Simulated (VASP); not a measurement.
# TiN (Fm-3m) in VASP: further runs

The runs below take TiN through single point, relaxation of cell and atoms, with PBE.

Everything below comes from runs of VASP 6.6.1. Logs are shortened: lines on timing, memory, paths and dates and some standing lists are left out, and cuts for length are marked.

**1. The cell of the first run**

The structure is cubic, space group Fm-3m (No. 225). The conventional cell has a = 4.247 Å, b = 4.247 Å, c = 4.247 Å, α = 90.00°, β = 90.00°, γ = 90.00°. Within 2.8 Å of Ti (site symmetry m-3m) lie 6 N at 2.12 Å. Within 2.8 Å of N (site symmetry m-3m) lie 6 Ti at 2.12 Å.

**2. Single point, PBE**

Input file INCAR:

```
PREC = Accurate
ENCUT = 600
EDIFF = 1E-6
ISMEAR = 0
SIGMA = 0.1
LREAL = False
LASPH = True
NELM = 120
ALGO = Normal
ISIF = 2
LWAVE = False
LCHARG = False
GGA = PE
NBANDS = 16
GGA_COMPAT = False
```

Input file KPOINTS:

```
Automatic mesh
0
Gamma
  18 18 18
```

Input file POSCAR:

```
TiN
1.0
    0.0000000000      2.1234126769      2.1234126769
    2.1234126769      0.0000000000      2.1234126769
    2.1234126769      2.1234126769      0.0000000000
Ti N
1 1
Direct
    0.0000000000      0.0000000000      0.0000000000
    0.5000000000      0.5000000000      0.5000000000
```

Potentials or basis: VASP PAW PBE potentials, release 64 (Ti_sv, N).

On the command line:

```bash
$ cat potpaw_PBE.64/Ti_sv/POTCAR potpaw_PBE.64/N/POTCAR > POTCAR
$ mpirun -np 1 vasp_std > vasp.out
```

OUTCAR:

```text
PREC = Accurate
   ENCUT = 600
   EDIFF = 1E-6
   ISMEAR = 0
   LREAL = False
   LASPH = True
   NELM = 120
   ISIF = 2
   GGA = PE

 ion  position               nearest neighbor table
   1  0.000  0.000  0.000-   2 2.12   2 2.12   2 2.12   2 2.12   2 2.12   2 2.12
   2  0.500  0.500  0.500-   1 2.12   1 2.12   1 2.12   1 2.12   1 2.12   1 2.12

  LATTYP: Found a face centered cubic cell.
 ALAT       =     4.2468253538

  Lattice vectors:

 A1 = (   0.0000000000,   2.1234126769,   2.1234126769)
 A2 = (   2.1234126769,   0.0000000000,   2.1234126769)
 A3 = (   2.1234126769,   2.1234126769,   0.0000000000)

Analysis of symmetry for initial positions (statically):
=====================================================================
 Subroutine PRICEL returns:
 Original cell was already a primitive cell.

 Routine SETGRP: Setting up the symmetry group for a
 face centered cubic supercell.

 Subroutine GETGRP returns: Found 48 space group operations
 (whereof 48 operations were pure point group operations)
 out of a pool of 48 trial point group operations.

The static configuration has the point symmetry O_h .

Analysis of symmetry for dynamics (positions and initial velocities):
=====================================================================
 Subroutine PRICEL returns:
 Original cell was already a primitive cell.

 Routine SETGRP: Setting up the symmetry group for a
 face centered cubic supercell.

 Subroutine GETGRP returns: Found 48 space group operations
 (whereof 48 operations were pure point group operations)
 out of a pool of 48 trial point group operations.

The dynamic configuration has the point symmetry O_h .

 Subroutine INISYM returns: Found 48 space group operations
 (whereof 48 operations are pure point group operations),
 and found     1 'primitive' translations

----------------------------------------------------------------------------------------

                                     Primitive cell

  volume of cell :      19.1484

  direct lattice vectors                    reciprocal lattice vectors
     0.000000000  2.123412677  2.123412677    -0.235470008  0.235470008  0.235470008
     2.123412677  0.000000000  2.123412677     0.235470008 -0.235470008  0.235470008
     2.123412677  2.123412677  0.000000000     0.235470008  0.235470008 -0.235470008

  length of vectors
     3.002959006  3.002959006  3.002959006     0.407846018  0.407846018  0.407846018

  position of ions in fractional coordinates (direct lattice)
     0.000000000  0.000000000  0.000000000
     0.500000000  0.500000000  0.500000000

  ion indices of the primitive-cell ions
   primitive index   ion index
                 1           1
                 2           2

----------------------------------------------------------------------------------------

 KPOINTS: Automatic mesh

Automatic generation of k-mesh.
 Grid dimensions read from file:
 generate k-points for:   18   18   18

 Generating k-lattice:

  Cartesian coordinates                     Fractional coordinates (reciprocal lattice)
    -0.013081667  0.013081667  0.013081667     0.055555556  0.000000000  0.000000000
     0.013081667 -0.013081667  0.013081667     0.000000000  0.055555556  0.000000000
     0.013081667  0.013081667 -0.013081667     0.000000000  0.000000000  0.055555556

  Length of vectors
     0.022658112  0.022658112  0.022658112

  Shift w.r.t. Gamma in fractional coordinates (k-lattice)
     0.000000000  0.000000000  0.000000000

 Subroutine IBZKPT returns following result:
 ===========================================

 Found    195 irreducible k-points:

 Following reciprocal coordinates:
            Coordinates               Weight
  0.000000  0.000000  0.000000      1.000000
  0.055556  0.000000  0.000000      8.000000
  0.111111  0.000000  0.000000      8.000000
  0.166667  0.000000  0.000000      8.000000
  0.222222  0.000000  0.000000      8.000000
  0.277778  0.000000  0.000000      8.000000
[... 16 lines left out ...]
 -0.277778  0.055556  0.000000     24.000000
 -0.222222  0.055556  0.000000     24.000000
 [... further k-points ...]
   k-points           NKPTS =    195   k-points in BZ     NKDIM =    195   number of bands    NBANDS=     16
   number of dos      NEDOS =    301   number of ions     NIONS =      2
   total plane-waves  NPLWV =  13824
   dimension x,y,z NGX =    24 NGY =   24 NGZ =   24
   dimension x,y,z NGXF=    48 NGYF=   48 NGZF=   48
   ions per type =               1   1
   NGX,Y,Z   is equivalent  to a cutoff of  13.29, 13.29, 13.29 a.u.
   NGXF,Y,Z  is equivalent  to a cutoff of  26.57, 26.57, 26.57 a.u.
 SYSTEM =  unknown system
   PREC   = accura    normal or accurate (medium, high low for compatibility)
   ISTART =      0    job   : 0-new  1-cont  2-samecut
   ICHARG =      2    charge: 1-file 2-atom 10-const
   ISPIN  =      1    spin polarized calculation?
   LNONCOLLINEAR =      F non collinear calculations
   LSORBIT =      F    spin-orbit coupling
   LASPH  =      T    aspherical Exc in radial PAW
   ENCUT  =  600.0 eV  44.10 Ry    6.64 a.u.   6.00  6.00  6.00*2*pi/ulx,y,z
   NELM   =    120;   NELMIN=  2; NELMDL= -5     # of ELM steps
   EDIFF  = 0.1E-05   stopping-criterion for ELM
   LREAL  =      F    real-space projection
   EDIFFG = 0.1E-04   stopping-criterion for IOM
   NSW    =      0    number of steps for IOM
   IBRION =     -1    ionic relax: 0-MD 1-quasi-New 2-CG
   NFREE  =      0    steps in history (QN), initial steepest desc. (CG)
   ISIF   =      2    stress and relaxation
   ISYM   =      2    0-nonsym 1-usesym 2-fastsym
   POTIM  = 0.5000    time-step for ionic-motion
   TEBEG  =    0.0;   TEEND  =   0.0 temperature during run
   PSTRESS=    0.0 pullay stress
   NELECT =      17.0000    total number of electrons
   NUPDOWN=      -1.0000    fix difference up-down
   EMIN   =  10.00;   EMAX   =-10.00  energy-range for DOS
   EFERMI =   0.00;   METHOD = LEGACY
   ISMEAR =     0;   SIGMA  =   0.10  broadening in eV -4-tet -1-fermi 0-gaus
   EFERMI_NEDOS =   21; number of points for ismear=-14 and -15
   IALGO  =     38    algorithm
   IMIX   =      4    mixing-type and parameters
     AMIX     =   0.40;   BMIX     =  1.00
     AMIX_MAG =   1.60;   BMIX_MAG =  1.00
  volume/ion in A,a.u.               =       9.57        64.61
  Fermi-wavevector in a.u.,A,eV,Ry     =   1.573427  2.973347 33.683591  2.475674
  Thomas-Fermi vector in A             =   2.674713
   LORBIT       =      0    0 simple, 1 ext, 2 COOP (PROOUT), +10 PAW based schemes
   GGA     = PE    functional components
   LHFCALC =     F    Hartree Fock is set to
   AEXX    =    0.0000 exact exchange contribution
   IVDW    =     0    specifies the selected vdW correction
   LEPSILON=     F    determine dielectric tensor
   LRPA    =     F    only Hartree local field effects (RPA)
 non-spin polarized calculation
 Gauss-broadening in eV      SIGMA  =   0.10
  energy-cutoff  :      600.00
  volume of cell :       19.15
 maximum number of plane-waves:       650
   NGX = 11   NGY = 11   NGZ = 11

 number of electron      17.0000002 magnetization

 Free energy of the ion-electron system (eV)
  ---------------------------------------------------
  ext. energy  EPLUGINS =         0.00000000
  ---------------------------------------------------
  free energy    TOTEN  =       -19.63990256 eV

  energy without entropy =      -19.63562549  energy(sigma->0) =      -19.63776402

 E-fermi :  11.4012     XC(G=0): -13.0001

 val. band max:       11.3704526194   @ k =  -0.1667   0.1111   0.0000
 cond. band min:      11.4057551631   @ k =   0.1111   0.0556   0.0000
 fundamental gap:      0.0353025437
 Fermi energy:        11.4011825915

 k-point     1 :       0.0000    0.0000    0.0000
  band No.  band energies     occupation
      1     -46.4759      2.00000
      2     -22.4586      2.00000
      3     -22.4586      2.00000
      4     -22.4586      2.00000
      5      -5.6804      2.00000
      6       9.3603      2.00000
[... 8 lines left out ...]
     15      24.5628      0.00000
     16      31.0934      0.00000

 k-point     2 :       0.0556    0.0000    0.0000
  band No.  band energies     occupation
      1     -46.4731      2.00000
      2     -22.4787      2.00000
      3     -22.4603      2.00000
      4     -22.4603      2.00000
      5      -5.6205      2.00000
      6       8.9972      2.00000
[... 8 lines left out ...]
     15      24.6094      0.00000
     16      31.0096      0.00000

 k-point     3 :       0.1111    0.0000    0.0000
  band No.  band energies     occupation
      1     -46.4649      2.00000
      2     -22.5362      2.00000
      3     -22.4651      2.00000
      4     -22.4651      2.00000
      5      -5.4452      2.00000
      6       8.2167      2.00000
[... 8 lines left out ...]
     15      24.6775      0.00000
     16      30.7365      0.00000

 k-point     4 :       0.1667    0.0000    0.0000
  band No.  band energies     occupation
      1     -46.4523      2.00000
      2     -22.6233      2.00000
      3     -22.4725      2.00000
      4     -22.4725      2.00000
      5      -5.1683      2.00000
      6       7.2912      2.00000
[... 8 lines left out ...]
     15      24.6143      0.00000
     16      30.1889      0.00000
[... 324 lines left out ...]
 k-point    22 :      -0.3333    0.0556    0.0000
  band No.  band energies     occupation
      1     -46.3986      2.00000
      2     -22.9655      2.00000
      3     -22.5235      2.00000
      4     -22.4971      2.00000
      5      -3.8487      2.00000
      6       4.3753      2.00000
[... 8 lines left out ...]
     15      24.3412      0.00000
     16      26.8293      0.00000

 k-point    23 :      -0.2778    0.0556    0.0000
  band No.  band energies     occupation
      1     -46.4132      2.00000
      2     -22.8719      2.00000
      3     -22.5160      2.00000
      4     -22.4868      2.00000
      5      -4.2451      2.00000
      6       5.1075      2.00000
[... 8 lines left out ...]
     15      24.1815      0.00000
     16      27.5948      0.00000

 k-point    24 :      -0.2222    0.0556    0.0000
  band No.  band energies     occupation
      1     -46.4294      2.00000
      2     -22.7665      2.00000
      3     -22.5060      2.00000
      4     -22.4767      2.00000
      5      -4.6489      2.00000
      6       5.9452      2.00000
[... 8 lines left out ...]
     15      24.3110      0.00000
     16      28.4179      0.00000

 [... further k-points ...]
[... 5 lines left out ...]
  --------------------------------------------------------------------------------------
  -------------------------------------------------------------------------------------
  Total        0.0405525      0.0405525      0.0405525      0.0000000     -0.0000000      0.0000000
  in kB        3.3930912      3.3930912      3.3930912      0.0000000     -0.0000000      0.0000000
  external PRESSURE =       3.3930912 kB  Pullay stress =       0.0000000 kB

 VOLUME and BASIS-vectors are now :
 -----------------------------------------------------------------------------
  energy-cutoff  :      600.00
  volume of cell :       19.15
      direct lattice vectors                 reciprocal lattice vectors
     0.000000000  2.123412677  2.123412677    -0.235470008  0.235470008  0.235470008
     2.123412677  0.000000000  2.123412677     0.235470008 -0.235470008  0.235470008
     2.123412677  2.123412677  0.000000000     0.235470008  0.235470008 -0.235470008

 POSITION                                       TOTAL-FORCE (eV/Angst)
 -----------------------------------------------------------------------------------
      0.00000      0.00000      0.00000         0.000000      0.000000      0.000000
      2.12341      2.12341      2.12341        -0.000000      0.000000     -0.000000
 -----------------------------------------------------------------------------------
    total drift:                                0.000000     -0.000000     -0.000000

  FREE ENERGIE OF THE ION-ELECTRON SYSTEM (eV)
  ---------------------------------------------------
  free  energy   TOTEN  =       -19.6399025572 eV

  energy  without entropy=      -19.6356254919  energy(sigma->0) =      -19.63776402
```

Run time: 24 s. Hardware: 1 thread of Intel Xeon (Emerald Rapids), shared host; peak memory 0.19 GiB.

Results:

```
Free energy            : -19.6399 eV
Pressure               : 0.3 GPa
Band gap on the k mesh : zero (an odd number of electrons rules out a gap without spin polarisation)
```

Caveat: an odd number of electrons without spin polarisation forces a metal; a magnetic or distorted state may lie lower.

**3. Relaxation of cell and atoms, PBE**

This run uses another cell than the first one, of 9.69 Å³/atom.

Input file INCAR:

```
PREC = Accurate
ENCUT = 600
EDIFF = 1E-7
ISMEAR = 0
SIGMA = 0.1
LREAL = False
LASPH = True
NELM = 120
ALGO = Normal
ISIF = 3
LWAVE = False
LCHARG = False
GGA = PE
IBRION = 2
NSW = 50
EDIFFG = -0.003
GGA_COMPAT = False
NELMIN = 4
```

KPOINTS is that of step 2.

Input file POSCAR:

```
TiN
1.0
    0.0000000000      2.1319419498      2.1319419498
    2.1319419498      0.0000000000      2.1319419498
    2.1319419498      2.1319419498      0.0000000000
Ti N
1 1
Direct
    0.0000000000      0.0000000000      0.0000000000
    0.5000000000      0.5000000000      0.5000000000
```

Potentials or basis: VASP PAW PBE potentials, release 64 (Ti_sv, N).

On the command line:

```bash
$ cat potpaw_PBE.64/Ti_sv/POTCAR potpaw_PBE.64/N/POTCAR > POTCAR
$ mpirun -np 1 vasp_std > vasp.out
```

Wall time 52 s (1 thread of Intel Xeon (Emerald Rapids), shared host); peak memory 0.19 GiB.

It converged, with:

```yaml
Free_energy: -19.6404 eV
Relaxed_volume: 9.59 Å³/atom
Relaxed_cell: a = 3.004 Å, b = 3.004 Å, c = 3.004 Å, α = 60.00°, β = 60.00°, γ = 60.00°
Space_group_after_relaxing_to_0.1_Å: Fm-3m (No. 225)
Energy_gained_by_relaxing: 1.0 meV/atom
Ionic_steps: 3
Pressure_after_relaxing: 0.0 GPa
Band_gap_on_the_k_mesh: zero (an odd number of electrons rules out a gap without spin polarisation)
```

The path:
```
step  energy change (eV)  largest force (eV/Å)  pressure (GPa)  volume (Å³)
   1              0.0000                0.0000           -2.90        19.38
   2              0.0017                0.0000            4.18        18.89
   3             -0.0019                0.0000            0.00        19.17
```

Final structure:
```cif
data_structure
_symmetry_space_group_name_H-M 'P 1'
_symmetry_Int_Tables_number 1
_cell_length_a 3.0042
_cell_length_b 3.0042
_cell_length_c 3.0042
_cell_angle_alpha 60.000
_cell_angle_beta 60.000
_cell_angle_gamma 60.000
_cell_volume 19.17
loop_
_atom_site_label
_atom_site_type_symbol
_atom_site_fract_x
_atom_site_fract_y
_atom_site_fract_z
_atom_site_occupancy
Ti1 Ti 0.00000 0.00000 0.00000 1
N1 N 0.50000 0.50000 0.50000 1
```

Levels at points of the mesh, in eV from the Fermi level:
| k point | band 7 | band 8 | band 9 | band 10 | band 11 | band 12 |
| --- | --- | --- | --- | --- | --- | --- |
| (0.00, 0.00, 0.00) | -2.04 | -2.04 | -0.61 | -0.61 | -0.61 | 0.57 |
| (0.50, 0.00, 0.00) | -5.45 | -5.45 | 1.67 | 1.67 | 2.33 | 5.69 |
| (0.50, 0.50, 0.00) | -3.23 | -3.23 | -3.04 | 1.62 | 2.36 | 2.36 |

Caveat: an odd number of electrons without spin polarisation forces a metal; a magnetic or distorted state may lie lower.

The gap in the log of VASP goes by the Fermi energy; the results here count the filled bands.